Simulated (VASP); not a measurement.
# Ga3C (Pm-3m) in VASP: further runs

The runs below take Ga3C through single point, relaxation of cell and atoms, with PBE.

Program: VASP 6.6.1. These are calculated values, not measurements. Logs are shortened: lines on timing, memory, paths and dates and some standing lists are left out, and cuts for length are marked.

## 1. The cell of the first run

Symmetry: Pm-3m, No. 221, cubic system. Conventional cell: a = 4.378 Å, b = 4.378 Å, c = 4.378 Å, α = 90.00°, β = 90.00°, γ = 90.00°. Ga (site symmetry 4/mmm) has 2 C at 2.19 Å within 2.9 Å. Ga (site symmetry 4/mmm) has 2 C at 2.19 Å within 2.9 Å. C (site symmetry m-3m) has 6 Ga at 2.19 Å within 2.9 Å.

## 2. Single point, PBE

File INCAR:

```
SYSTEM = Ga3C
ALGO = Normal
EDIFF = 1E-6
ENCUT = 600
GGA = PE
GGA_COMPAT = .False.
ISIF = 2
ISMEAR = 0
LASPH = .True.
LCHARG = .False.
LREAL = .False.
LWAVE = .False.
NBANDS = 53
NELM = 120
PREC = Accurate
SIGMA = 0.1
```

File KPOINTS:

```
k-points
0
Gamma
  6 6 4
  0 0 0
```

File POSCAR:

```
Ga3C
1.0
   -4.3778641514      0.0000000000      0.0000000000
    0.0000000000      0.0000000000     -4.3778641514
    0.0000000000     -8.7557283027      0.0000000000
Ga C
6 2
Direct
    0.5000000000      1.0000000000      1.0000000000
    0.5000000000      1.0000000000      0.5000000000
    1.0000000000      1.0000000000      0.7500000000
    1.0000000000      1.0000000000      0.2500000000
    1.0000000000      0.5000000000      0.5000000000
    0.0000000000      0.5000000000      0.0000000000
    1.0000000000      0.0000000000      1.0000000000
    1.0000000000      1.0000000000      0.5000000000
```

Potentials or basis: VASP PAW PBE potentials, release 64 (Ga_d, C).

Launch:

```bash
$ cat potpaw_PBE.64/Ga_d/POTCAR potpaw_PBE.64/C/POTCAR > POTCAR
$ mpirun -np 1 vasp_std > vasp.out
```

OUTCAR:

```text
SYSTEM = Ga3C
   EDIFF = 1E-6
   ENCUT = 600
   GGA = PE
   ISIF = 2
   ISMEAR = 0
   LASPH = .True.
   LREAL = .False.
   NELM = 120
   PREC = Accurate

 ion  position               nearest neighbor table
   1  0.500  0.000  0.000-   7 2.19   7 2.19
   2  0.500  0.000  0.500-   8 2.19   8 2.19
   3  0.000  0.000  0.750-   7 2.19   8 2.19
   4  0.000  0.000  0.250-   7 2.19   8 2.19
   5  0.000  0.500  0.500-   8 2.19   8 2.19
   6  0.000  0.500  0.000-   7 2.19   7 2.19
   7  0.000  0.000  0.000-   3 2.19   4 2.19   1 2.19   6 2.19   6 2.19   1 2.19
   8  0.000  0.000  0.500-   3 2.19   4 2.19   2 2.19   5 2.19   5 2.19   2 2.19

  LATTYP: Found a simple tetragonal cell.
 ALAT       =     4.3778641514
 C/A-ratio  =     2.0000000000

  Lattice vectors:

 A1 = (  -4.3778641514,   0.0000000000,   0.0000000000)
 A2 = (   0.0000000000,   0.0000000000,  -4.3778641514)
 A3 = (   0.0000000000,  -8.7557283027,   0.0000000000)

Analysis of symmetry for initial positions (statically):
=====================================================================
 Subroutine PRICEL returns following result:

  LATTYP: Found a simple cubic cell.
 ALAT       =     4.3778641514

  Lattice vectors:

 A1 = (  -4.3778641514,   0.0000000000,   0.0000000000)
 A2 = (   0.0000000000,   0.0000000000,  -4.3778641514)
 A3 = (   0.0000000000,  -4.3778641513,   0.0000000000)

   2 primitive cells build up your supercell.

 Routine SETGRP: Setting up the symmetry group for a
 simple tetragonal supercell.

 Subroutine GETGRP returns: Found 16 space group operations
 (whereof 16 operations were pure point group operations)
 out of a pool of 16 trial point group operations.

The static configuration has the point symmetry D_4h.

Analysis of symmetry for dynamics (positions and initial velocities):
=====================================================================
 Subroutine PRICEL returns following result:

  LATTYP: Found a simple cubic cell.
 ALAT       =     4.3778641514

  Lattice vectors:

 A1 = (  -4.3778641514,   0.0000000000,   0.0000000000)
 A2 = (   0.0000000000,   0.0000000000,  -4.3778641514)
 A3 = (   0.0000000000,  -4.3778641513,   0.0000000000)

   2 primitive cells build up your supercell.

 Routine SETGRP: Setting up the symmetry group for a
 simple tetragonal supercell.

 Subroutine GETGRP returns: Found 16 space group operations
 (whereof 16 operations were pure point group operations)
 out of a pool of 16 trial point group operations.

The dynamic configuration has the point symmetry D_4h.

 Subroutine INISYM returns: Found 16 space group operations
 (whereof 16 operations are pure point group operations),
 and found     2 'primitive' translations

----------------------------------------------------------------------------------------

                                     Primitive cell

  volume of cell :      83.9048

  direct lattice vectors                    reciprocal lattice vectors
    -4.377864151  0.000000000  0.000000000    -0.228421889  0.000000000  0.000000000
     0.000000000  0.000000000 -4.377864151     0.000000000  0.000000000 -0.228421889
     0.000000000 -4.377864151  0.000000000     0.000000000 -0.228421889  0.000000000

  length of vectors
     4.377864151  4.377864151  4.377864151     0.228421889  0.228421889  0.228421889

  position of ions in fractional coordinates (direct lattice)
     0.500000000  0.000000000  0.000000000
     0.000000000  0.000000000  0.500000000
     0.000000000  0.500000000  0.000000000
     0.000000000  0.000000000  0.000000000

  ion indices of the primitive-cell ions
   primitive index   ion index
                 1           1
                 2           3
                 3           6
                 4           7

----------------------------------------------------------------------------------------

 KPOINTS: k-points

Automatic generation of k-mesh.
 Grid dimensions read from file:
 generate k-points for:    6    6    4

 Generating k-lattice:

  Cartesian coordinates                     Fractional coordinates (reciprocal lattice)
    -0.038070315  0.000000000  0.000000000     0.166666667  0.000000000  0.000000000
     0.000000000  0.000000000 -0.038070315     0.000000000  0.166666667  0.000000000
     0.000000000 -0.028552736  0.000000000     0.000000000  0.000000000  0.250000000

  Length of vectors
     0.038070315  0.038070315  0.028552736

  Shift w.r.t. Gamma in fractional coordinates (k-lattice)
     0.000000000  0.000000000  0.000000000

 Subroutine IBZKPT returns following result:
 ===========================================

 Found     30 irreducible k-points:

 Following reciprocal coordinates:
            Coordinates               Weight
  0.000000  0.000000  0.000000      1.000000
  0.166667  0.000000  0.000000      4.000000
  0.333333  0.000000  0.000000      4.000000
  0.500000  0.000000  0.000000      2.000000
  0.166667  0.166667  0.000000      4.000000
  0.333333  0.166667  0.000000      8.000000
[... 16 lines left out ...]
  0.333333  0.000000  0.500000      4.000000
  0.500000  0.000000  0.500000      2.000000
 [... further k-points ...]
   k-points           NKPTS =     30   k-points in BZ     NKDIM =     30   number of bands    NBANDS=     53
   number of dos      NEDOS =    301   number of ions     NIONS =      8
   total plane-waves  NPLWV =  90720
   dimension x,y,z NGX =    36 NGY =   36 NGZ =   70
   dimension x,y,z NGXF=    72 NGYF=   72 NGZF=  140
   ions per type =               6   2
   NGX,Y,Z   is equivalent  to a cutoff of  13.67, 13.67, 13.29 a.u.
   NGXF,Y,Z  is equivalent  to a cutoff of  27.34, 27.34, 26.58 a.u.
 SYSTEM =  Ga3C
   PREC   = accura    normal or accurate (medium, high low for compatibility)
   ISTART =      0    job   : 0-new  1-cont  2-samecut
   ICHARG =      2    charge: 1-file 2-atom 10-const
   ISPIN  =      1    spin polarized calculation?
   LNONCOLLINEAR =      F non collinear calculations
   LSORBIT =      F    spin-orbit coupling
   LASPH  =      T    aspherical Exc in radial PAW
   ENCUT  =  600.0 eV  44.10 Ry    6.64 a.u.   8.74  8.74 17.49*2*pi/ulx,y,z
   NELM   =    120;   NELMIN=  2; NELMDL= -5     # of ELM steps
   EDIFF  = 0.1E-05   stopping-criterion for ELM
   LREAL  =      F    real-space projection
   EDIFFG = 0.1E-04   stopping-criterion for IOM
   NSW    =      0    number of steps for IOM
   IBRION =     -1    ionic relax: 0-MD 1-quasi-New 2-CG
   NFREE  =      0    steps in history (QN), initial steepest desc. (CG)
   ISIF   =      2    stress and relaxation
   ISYM   =      2    0-nonsym 1-usesym 2-fastsym
   POTIM  = 0.5000    time-step for ionic-motion
   TEBEG  =    0.0;   TEEND  =   0.0 temperature during run
   PSTRESS=    0.0 pullay stress
   NELECT =      86.0000    total number of electrons
   NUPDOWN=      -1.0000    fix difference up-down
   EMIN   =  10.00;   EMAX   =-10.00  energy-range for DOS
   EFERMI =   0.00;   METHOD = LEGACY
   ISMEAR =     0;   SIGMA  =   0.10  broadening in eV -4-tet -1-fermi 0-gaus
   EFERMI_NEDOS =   21; number of points for ismear=-14 and -15
   IALGO  =     38    algorithm
   IMIX   =      4    mixing-type and parameters
     AMIX     =   0.40;   BMIX     =  1.00
     AMIX_MAG =   1.60;   BMIX_MAG =  1.00
  volume/ion in A,a.u.               =      20.98       141.55
  Fermi-wavevector in a.u.,A,eV,Ry     =   1.310093  2.475716 23.352264  1.716343
  Thomas-Fermi vector in A             =   2.440647
   LORBIT       =      0    0 simple, 1 ext, 2 COOP (PROOUT), +10 PAW based schemes
   GGA     = PE    functional components
   LHFCALC =     F    Hartree Fock is set to
   AEXX    =    0.0000 exact exchange contribution
   IVDW    =     0    specifies the selected vdW correction
   LEPSILON=     F    determine dielectric tensor
   LRPA    =     F    only Hartree local field effects (RPA)
 non-spin polarized calculation
 Gauss-broadening in eV      SIGMA  =   0.10
  energy-cutoff  :      600.00
  volume of cell :      167.81
 maximum number of plane-waves:      5639
 NGX is ok and might be reduce to    36

 number of electron      85.9999978 magnetization

 Free energy of the ion-electron system (eV)
  ---------------------------------------------------
  ext. energy  EPLUGINS =         0.00000000
  ---------------------------------------------------
  free energy    TOTEN  =       -27.55833210 eV

  energy without entropy =      -27.54078832  energy(sigma->0) =      -27.54956021

 E-fermi :   3.4978     XC(G=0):  -9.5736

 val. band max:        3.4144501425   @ k =   0.1667   0.1667   0.0000
 cond. band min:       3.5106292920   @ k =   0.3333   0.1667   0.0000
 fundamental gap:      0.0961791495
 Fermi energy:         3.4978237736

 k-point     1 :       0.0000    0.0000    0.0000
  band No.  band energies     occupation
      1     -12.2407      2.00000
      2     -11.9476      2.00000
      3     -11.6299      2.00000
      4     -11.6299      2.00000
      5     -11.6251      2.00000
      6     -11.6204      2.00000
[... 45 lines left out ...]
     52       7.7597      0.00000
     53       7.7597      0.00000

 k-point     2 :       0.1667    0.0000    0.0000
  band No.  band energies     occupation
      1     -12.1896      2.00000
      2     -11.8963      2.00000
      3     -11.6326      2.00000
      4     -11.6276      2.00000
      5     -11.6164      2.00000
      6     -11.6162      2.00000
[... 45 lines left out ...]
     52       7.2012      0.00000
     53       7.4900      0.00000

 k-point     3 :       0.3333    0.0000    0.0000
  band No.  band energies     occupation
      1     -12.0750      2.00000
      2     -11.7732      2.00000
      3     -11.6494      2.00000
      4     -11.6229      2.00000
      5     -11.6085      2.00000
      6     -11.5935      2.00000
[... 45 lines left out ...]
     52       6.6783      0.00000
     53       7.4425      0.00000
[... 1065 lines left out ...]
 k-point    23 :       0.3333    0.0000    0.5000
  band No.  band energies     occupation
      1     -11.9586      2.00000
      2     -11.9586      2.00000
      3     -11.6090      2.00000
      4     -11.6090      2.00000
      5     -11.6034      2.00000
      6     -11.6034      2.00000
[... 45 lines left out ...]
     52       6.5967      0.00000
     53       6.7579      0.00000

 k-point    24 :       0.5000    0.0000    0.5000
  band No.  band energies     occupation
      1     -11.8920      2.00000
      2     -11.8920      2.00000
      3     -11.6039      2.00000
      4     -11.6039      2.00000
      5     -11.6009      2.00000
      6     -11.6009      2.00000
[... 45 lines left out ...]
     52       6.8055      0.00000
     53       7.3093      0.00000

 [... further k-points ...]

------------------------ aborting loop because EDIFF is reached ----------------------------------------

  FORCE on cell =-STRESS in cart. coord.  units (eV):
  Direction    XX          YY          ZZ          XY          YZ          ZX
  --------------------------------------------------------------------------------------
  -------------------------------------------------------------------------------------
  Total        0.8949875     -2.4472752      0.8949875      0.0000000      0.0000000      0.0000000
  in kB        8.5449732    -23.3655789      8.5449732      0.0000000      0.0000000      0.0000000
  external PRESSURE =      -2.0918775 kB  Pullay stress =       0.0000000 kB

 VOLUME and BASIS-vectors are now :
 -----------------------------------------------------------------------------
  energy-cutoff  :      600.00
  volume of cell :      167.81
      direct lattice vectors                 reciprocal lattice vectors
    -4.377864151  0.000000000  0.000000000    -0.228421889  0.000000000  0.000000000
     0.000000000  0.000000000 -4.377864151     0.000000000  0.000000000 -0.228421889
     0.000000000 -8.755728303  0.000000000     0.000000000 -0.114210945  0.000000000

 POSITION                                       TOTAL-FORCE (eV/Angst)
 -----------------------------------------------------------------------------------
     -2.18893      0.00000      0.00000         0.000000      0.000000      0.000000
     -2.18893     -4.37786      0.00000         0.000000     -0.000000      0.000000
      0.00000     -6.56680      0.00000        -0.000000     -0.000000      0.000000
      0.00000     -2.18893      0.00000        -0.000000     -0.000000      0.000000
      0.00000     -4.37786     -2.18893        -0.000000     -0.000000     -0.000000
      0.00000      0.00000     -2.18893        -0.000000     -0.000000     -0.000000
      0.00000      0.00000      0.00000         0.000000      0.000000      0.000000
      0.00000     -4.37786      0.00000         0.000000     -0.000000      0.000000
 -----------------------------------------------------------------------------------
    total drift:                               -0.000000     -0.000000     -0.000000

  FREE ENERGIE OF THE ION-ELECTRON SYSTEM (eV)
  ---------------------------------------------------
  free  energy   TOTEN  =       -27.5583321050 eV

  energy  without entropy=      -27.5407883223  energy(sigma->0) =      -27.54956021
```

It took 6.7 min on 1 thread of Oxide Virtual Turin-like, shared host; peak memory 0.39 GiB.

The run converged, but its numbers aren't listed here, since they failed a check.

## 3. Relaxation of cell and atoms, PBE

File INCAR:

```
  PREC = Accurate
  ENCUT = 600
  EDIFF = 1E-7
  ISMEAR = 0
  SIGMA = 0.1
  LREAL = F
  LASPH = T
  NELM = 120
  ALGO = Normal
  ISIF = 3
  LWAVE = F
  LCHARG = F
  GGA = PE
  IBRION = 2
  NSW = 100
  EDIFFG = -0.01
  GGA_COMPAT = F
  NELMIN = 4
```

File KPOINTS:

```
Automatic mesh
0
Gamma
  10 10 10
```

File POSCAR:

```
Ga3C
1.0
    4.3409716111      0.0000000000      0.0000000000
    0.0000000000      4.3409716111      0.0000000000
    0.0000000000      0.0000000000      4.3409716111
Ga C
3 1
Direct
    0.5000000000      0.0000000000      0.0000000000
    0.0000000000      0.5000000000      0.0000000000
    0.0000000000      0.0000000000      0.5000000000
    0.0000000000      0.0000000000      0.0000000000
```

Potentials or basis: VASP PAW PBE potentials, release 64 (Ga_d, C).

Launch:

```bash
$ cat potpaw_PBE.64/Ga_d/POTCAR potpaw_PBE.64/C/POTCAR > POTCAR
$ mpirun -np 1 vasp_std > vasp.out
```

It took 10 min on 1 thread of Oxide Virtual Turin-like, shared host; peak memory 0.26 GiB.

The run converged. Its results:

| Quantity | Value |
| --- | --- |
| Free energy | -13.7597 eV |
| Relaxed volume | 21.04 Å³/atom |
| Relaxed cell | a = 4.382 Å, b = 4.382 Å, c = 4.382 Å, α = 90.00°, β = 90.00°, γ = 90.00° |
| Space group after relaxing (to 0.1 Å) | Pm-3m (No. 221) |
| Energy gained by relaxing | 2.1 meV/atom |
| Ionic steps | 3 |
| Pressure after relaxing | 0.0 GPa |
| Band gap on the k mesh | zero (an odd number of electrons rules out a gap without spin polarisation) |

Step by step:
```tsv
step	energy change (eV)	largest force (eV/Å)	pressure (GPa)	volume (Å³)
1	0.0000	0.0000	1.19	81.80
2	-0.0080	0.0000	0.26	83.61
3	-0.0084	0.0000	-0.02	84.16
```

Final structure:
```
Ga C
1.0
     4.38224    0.00000    0.00000
     0.00000    4.38224    0.00000
     0.00000    0.00000    4.38224
Ga C
3 1
Cartesian
  2.1911 0.0000 0.0000
  0.0000 2.1911 0.0000
  0.0000 0.0000 2.1911
  0.0000 0.0000 0.0000
```

Levels at points of the mesh, in eV from the Fermi level:
| k point | band 19 | band 20 | band 21 | band 22 | band 23 | band 24 | band 25 |
| --- | --- | --- | --- | --- | --- | --- | --- |
| (0.00, 0.00, 0.00) | -4.62 | -3.68 | -2.58 | -2.58 | 3.37 | 3.37 | 3.37 |
| (0.50, 0.00, 0.00) | -4.18 | -3.06 | -2.10 | 0.96 | 1.97 | 1.97 | 2.38 |
| (0.50, 0.50, 0.00) | -3.76 | -2.27 | -2.26 | 1.82 | 1.82 | 2.44 | 2.44 |
| (0.50, 0.50, 0.50) | -6.54 | -1.73 | -1.73 | -1.73 | 3.17 | 3.29 | 3.29 |

## 4. Relaxation of cell and atoms, PBE

File INCAR:

```
SYSTEM = Ga3C
ALGO = Normal
EDIFF = 1E-7
EDIFFG = -0.01
ENCUT = 600
GGA = PE
GGA_COMPAT = .False.
IBRION = 2
ISIF = 3
ISMEAR = 0
LASPH = .True.
LCHARG = .False.
LREAL = .False.
LWAVE = .False.
NELM = 120
NELMIN = 4
NSW = 100
PREC = Accurate
SIGMA = 0.1
```

File KPOINTS:

```
k-points
0
Gamma
  12 12 12
  0 0 0
```

File POSCAR:

```
Ga3C
1.0
    4.2388494484      0.0000000000      0.0000000000
    0.0000000000      4.2388494484      0.0000000000
    0.0000000000      0.0000000000      4.2388494484
Ga C
3 1
Direct
    0.5000000000      0.0000000000      0.0000000000
    0.0000000000      0.5000000000      0.0000000000
    0.0000000000      0.0000000000      0.5000000000
    0.0000000000      0.0000000000      0.0000000000
```

Launch:

```bash
$ cat potpaw_PBE.64/Ga_d/POTCAR potpaw_PBE.64/C/POTCAR > POTCAR
$ mpirun -np 1 vasp_std > vasp.out
```

Run time: 8.5 min. Hardware: 1 thread of Oxide Virtual Turin-like, shared host; peak memory 0.29 GiB.

It converged, with:

| Item | Value |
| --- | --- |
| Free energy | -13.7333 eV |
| Relaxed volume | 20.49 Å³/atom |
| Relaxed cell | a = 4.343 Å, b = 4.343 Å, c = 4.343 Å, α = 90.00°, β = 90.00°, γ = 90.00° |
| Space group after relaxing (to 0.1 Å) | Pm-3m (No. 221) |
| Energy gained by relaxing | 18.4 meV/atom |
| Ionic steps | 2 |
| Pressure after relaxing | 0.0 GPa |
| Band gap on the k mesh | zero (an odd number of electrons rules out a gap without spin polarisation) |

Step by step:
| step | energy change (eV) | largest force (eV/Å) | pressure (GPa) | volume (Å³) |
| --- | --- | --- | --- | --- |
| 1 | 0.0000 | 0.0000 | 4.31 | 76.16 |
| 2 | -0.0738 | 0.0000 | 0.04 | 81.94 |

Final structure:
```cif
data_structure
_symmetry_space_group_name_H-M 'P 1'
_symmetry_Int_Tables_number 1
_cell_length_a 4.3435
_cell_length_b 4.3435
_cell_length_c 4.3435
_cell_angle_alpha 90.000
_cell_angle_beta 90.000
_cell_angle_gamma 90.000
_cell_volume 81.94
loop_
_atom_site_label
_atom_site_type_symbol
_atom_site_fract_x
_atom_site_fract_y
_atom_site_fract_z
_atom_site_occupancy
Ga1 Ga 0.50000 0.00000 0.00000 1
Ga2 Ga 0.00000 0.50000 0.00000 1
Ga3 Ga 0.00000 0.00000 0.50000 1
C1 C 0.00000 0.00000 0.00000 1
```

Levels at points of the mesh, in eV from the Fermi level:
```csv
k point,band 18,band 19,band 20,band 21,band 22,band 23,band 24,band 25
"(0.00, 0.00, 0.00)",-4.92,-4.92,-3.79,-2.67,-2.67,3.28,3.28,3.28
"(0.50, 0.00, 0.00)",-4.47,-4.47,-3.16,-2.15,0.81,1.85,1.85,2.28
"(0.50, 0.50, 0.00)",-7.39,-4.04,-2.47,-2.33,1.69,1.69,2.33,2.33
"(0.50, 0.50, 0.50)",-6.78,-6.78,-1.93,-1.93,-1.93,3.04,3.24,3.24
```

The gap in the log of VASP goes by the Fermi energy; the results here count the filled bands.